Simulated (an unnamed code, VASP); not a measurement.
NbTe8Mo3: VASP beside the unnamed code

```
CELL_PARAMETERS angstrom
3.55841 0.00000 0.00000
-1.77920 3.08167 0.00000
0.00000 0.00000 30.45545
ATOMIC_POSITIONS crystal
Nb 0.00000 0.00000 0.00000
Te 0.66667 0.33333 0.18871
Te 0.66667 0.33333 0.43970
Te 0.66667 0.33333 0.69071
Te 0.66667 0.33333 0.93764
Te 0.33333 0.66667 0.06236
Te 0.33333 0.66667 0.30929
Te 0.33333 0.66667 0.56030
Te 0.33333 0.66667 0.81129
Mo 0.00000 0.00000 0.24904
Mo 0.00000 0.00000 0.50000
Mo 0.00000 0.00000 0.75096
```

Alike in both runs: functional PBE; k mesh 6 × 6 × 1; occupations gaussian, width 0.1 eV; no spin polarisation.

The unnamed code relaxed the structure, and its values are those at the end. VASP's run is a single point on that final structure, the one shown.

```csv
,VASP,unnamed code
version,VASP 6.6.1,unnamed code
potentials or method,"VASP PAW PBE potentials, release 64 (Nb_sv, Te, Mo_sv)","scalar-relativistic, plane waves, PAW"
plane-wave cutoff (eV),520,420
valence electrons in the cell,103,183
```

The unnamed code gave:

| Property | Result |
| --- | --- |
| gap on the k mesh at the Fermi level (eV) | none |
| pressure (GPa) | 0.1 |
| rms of the force components (eV/Å) | 0.012 |

**Question.** Estimate VASP's values.

**Answer.** gap on the k mesh at the Fermi level (eV): none; pressure (GPa): 0.0; rms of the force components (eV/Å): 0.017.

A gap of «none» marks a metal or a gap that the smearing closes. VASP's potentials hold 103 valence electrons a cell and the unnamed code's 183, so a difference there can come from the potentials and not from the codes.

Spin-orbit coupling is off throughout.

Run times:

|  | VASP | unnamed code |
| --- | --- | --- |
| wall time | not given | 48 s |
| run on | 1 core | 4 threads |
| processor | AMD EPYC 7R13 (Zen 3) | Intel Xeon at 2.7 GHz |
| launch command | `mpirun -np 1 vasp_std > vasp.out` | `dft run input.yaml --threads 4 --pin off --max-ram 8192MiB --backend cpu --events-out ev --progress --plain --runs-dir out` |

Each time is that of a single run on a host shared with other jobs, which can slow it. The unnamed code's time covers its whole relaxation, of 6 steps. The unnamed code was a development build.
